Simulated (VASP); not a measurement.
# AlCu3 (Pm-3m) in VASP: notebook, part 2 of 2

VASP 6.6.1.

## (4) Relaxation of cell and atoms, PBEsol, target pressure 10 GPa, at which the enthalpy is minimised

Input file INCAR:

```
SYSTEM = AlCu3
  PREC = Accurate
  ENCUT = 600
  EDIFF = 1E-7
  ISMEAR = -1
  SIGMA = 0.1
  LREAL = .False.
  LASPH = .True.
  NELM = 120
  ALGO = Normal
  ISIF = 3
  LWAVE = .False.
  LCHARG = .False.
  GGA = PS
  IBRION = 2
  NSW = 80
  EDIFFG = -0.03
  PSTRESS = 100.0
  GGA_COMPAT = .False.
  NELMIN = 4
```

Input file KPOINTS:

```
Automatic mesh
0
Gamma
  5 5 5
  0 0 0
```

Input file POSCAR:

```
AlCu3
1.0
    3.6400000000      0.0000000000      0.0000000000
    0.0000000000      3.6400000000      0.0000000000
    0.0000000000      0.0000000000      3.6400000000
Al Cu
1 3
Direct
    0.0000000000      0.0000000000      0.0000000000
    0.0000000000      0.5000000000      0.5000000000
    0.5000000000      0.0000000000      0.5000000000
    0.5000000000      0.5000000000      0.0000000000
```

Potentials or basis: VASP PAW PBE potentials, release 64 (Al, Cu).

On the command line:

```console
cat potpaw_PBE.64/Al/POTCAR potpaw_PBE.64/Cu/POTCAR > POTCAR
mpirun -np 1 vasp_std > vasp.out
```

OUTCAR:

```text
SYSTEM = AlCu3
   PREC = Accurate
   ENCUT = 600
   EDIFF = 1E-7
   ISMEAR = -1
   LREAL = .False.
   LASPH = .True.
   NELM = 120
   ISIF = 3
   GGA = PS
   IBRION = 2
   NSW = 80
   EDIFFG = -0.03
   PSTRESS = 100.0
   NELMIN = 4

 ion  position               nearest neighbor table
   1  0.000  0.000  0.000-   2 2.57   3 2.57   4 2.57   2 2.57   3 2.57   2 2.57   4 2.57   2 2.57
                             3 2.57   4 2.57   3 2.57   4 2.57
   2  0.000  0.500  0.500-   1 2.57   3 2.57   4 2.57   1 2.57   4 2.57   1 2.57   3 2.57   1 2.57
                             3 2.57   4 2.57   4 2.57   3 2.57
   3  0.500  0.000  0.500-   1 2.57   2 2.57   4 2.57   1 2.57   4 2.57   2 2.57   4 2.57   4 2.57
                             1 2.57   2 2.57   1 2.57   2 2.57
   4  0.500  0.500  0.000-   1 2.57   2 2.57   3 2.57   2 2.57   3 2.57   1 2.57   3 2.57   3 2.57
                             1 2.57   2 2.57   2 2.57   1 2.57

  LATTYP: Found a simple cubic cell.
 ALAT       =     3.6400000000

  Lattice vectors:
[... 212 lines left out ...]

 val. band max:        9.8984132982   @ k =   0.4000   0.4000   0.0000
 cond. band min:      10.4456980577   @ k =   0.4000   0.2000   0.0000
 fundamental gap:      0.5472847596
 Fermi energy:        10.3023066730

 k-point     1 :       0.0000    0.0000    0.0000
  band No.  band energies     occupation
      1      -1.5208      2.00000
      2       3.9210      2.00000
      3       4.5735      2.00000
      4       4.5735      2.00000
      5       4.8884      2.00000
      6       4.8884      2.00000
[... 278 lines left out ...]
--------------------------------------- Ionic step        3  -------------------------------------------

 number of electron      35.9999967 magnetization

 Free energy of the ion-electron system (eV)
  ---------------------------------------------------
  ext. energy  EPLUGINS =         0.00000000
  ---------------------------------------------------
  free energy    TOTEN  =       -17.68551098 eV

  energy without entropy =      -17.64846101  energy(sigma->0) =      -17.66698599

 E-fermi :   9.5153     XC(G=0): -12.7895

 val. band max:        9.1192317897   @ k =   0.4000   0.4000   0.0000
 cond. band min:       9.6517994509   @ k =   0.4000   0.2000   0.0000
 fundamental gap:      0.5325676613
 Fermi energy:         9.5152570620

 k-point     1 :       0.0000    0.0000    0.0000
  band No.  band energies     occupation
      1      -1.8234      2.00000
      2       3.5455      2.00000
      3       4.1530      2.00000
      4       4.1530      2.00000
      5       4.4466      2.00000
      6       4.4466      2.00000
[... 274 lines left out ...]
  energy  without entropy=      -17.6484610064  energy(sigma->0) =      -17.66698599

  enthalpy is  TOTEN    =       -14.8506729355 eV   P V=        2.8348380404

 reached required accuracy - stopping structural energy minimisation
```

OSZICAR:

```text
N       E                     dE             d eps       ncg     rms          rms(c)
DAV:   1     0.263030959223E+03    0.26303E+03   -0.17518E+04   440   0.281E+03
DAV:   2    -0.395742027511E+01   -0.26699E+03   -0.26062E+03   440   0.422E+02
DAV:   3    -0.221626372583E+02   -0.18205E+02   -0.17546E+02   528   0.162E+02
[... 32 lines left out ...]
DAV:   6    -0.176855072606E+02    0.75822E-04   -0.35971E-04   642   0.230E-01    0.845E-03
DAV:   7    -0.176855081020E+02   -0.84132E-06   -0.32226E-05   562   0.658E-02    0.129E-02
DAV:   8    -0.176855102034E+02   -0.21014E-05   -0.24218E-06   636   0.291E-02    0.787E-03
DAV:   9    -0.176855109667E+02   -0.76336E-06   -0.16830E-07   352   0.592E-03    0.140E-03
DAV:  10    -0.176855109760E+02   -0.92232E-08   -0.22590E-08   220   0.317E-03
   3 F= -.14850673E+02 E0= -.14832148E+02  d E =-.963331E-01
```

Wall time 43 s (1 thread of Intel Xeon 8481C, shared host); peak memory 0.17 GiB.

What came out:

```yaml
Free_energy: -17.6855 eV
Relaxed_volume: 11.35 Å³/atom
Relaxed_cell: a = 3.568 Å, b = 3.568 Å, c = 3.568 Å, α = 90.00°, β = 90.00°, γ = 90.00°
Space_group_after_relaxing_to_0.1_Å: Pm-3m (No. 221)
Energy_change_on_relaxing_the_run_minimises_the_enthalpy: +19.8 meV/atom
Ionic_steps: 3
Pressure_after_relaxing: 9.9 GPa
Band_gap_on_the_k_mesh: zero (bands 18 and 19 overlap by 4.43 eV)
```

The path:
| step | energy change (eV) | largest force (eV/Å) | pressure (GPa) | volume (Å³) |
| --- | --- | --- | --- | --- |
| 1 | 0.0000 | 0.0000 | -0.32 | 48.23 |
| 2 | 0.3138 | 0.0000 | 21.85 | 43.01 |
| 3 | 0.0790 | 0.0000 | 9.92 | 45.42 |

Final structure:
```
Al Cu
1.0
     3.56790    0.00000    0.00000
     0.00000    3.56790    0.00000
     0.00000    0.00000    3.56790
Al Cu
1 3
Direct
  0.00000 0.00000 0.00000
  0.00000 0.50000 0.50000
  0.50000 0.00000 0.50000
  0.50000 0.50000 0.00000
```

Caveat: the cell is relaxed towards a set pressure, so the run minimises the enthalpy, not the energy; the PAW data sets were made with another functional, which shifts forces and pressure a little.

## (5) Summary

```csv
cell,gap on the mesh (eV),pressure (GPa)
relaxed to 20 GPa,none,19.9
relaxed,none,-0.3
relaxed to 10 GPa,none,9.9
```

Alike in all rows: task relaxation of cell and atoms; level PBEsol; potentials or basis VASP PAW PBE potentials, release 64 (Al, Cu); no spin polarisation; k mesh 5 × 5 × 5; cutoff (eV) 600; smearing fermi-dirac 0.1 eV.

Caveats: the PAW data sets were made with another functional, which shifts forces and pressure a little; the cell is relaxed towards a set pressure, so the run minimises the enthalpy, not the energy (at least some runs); the relaxation stopped at its first step, so nothing moved (at least some runs).

Absolute energies hang on the potentials; compare differences alone.

The gap in the log of VASP goes by the Fermi energy; the results here count the filled bands.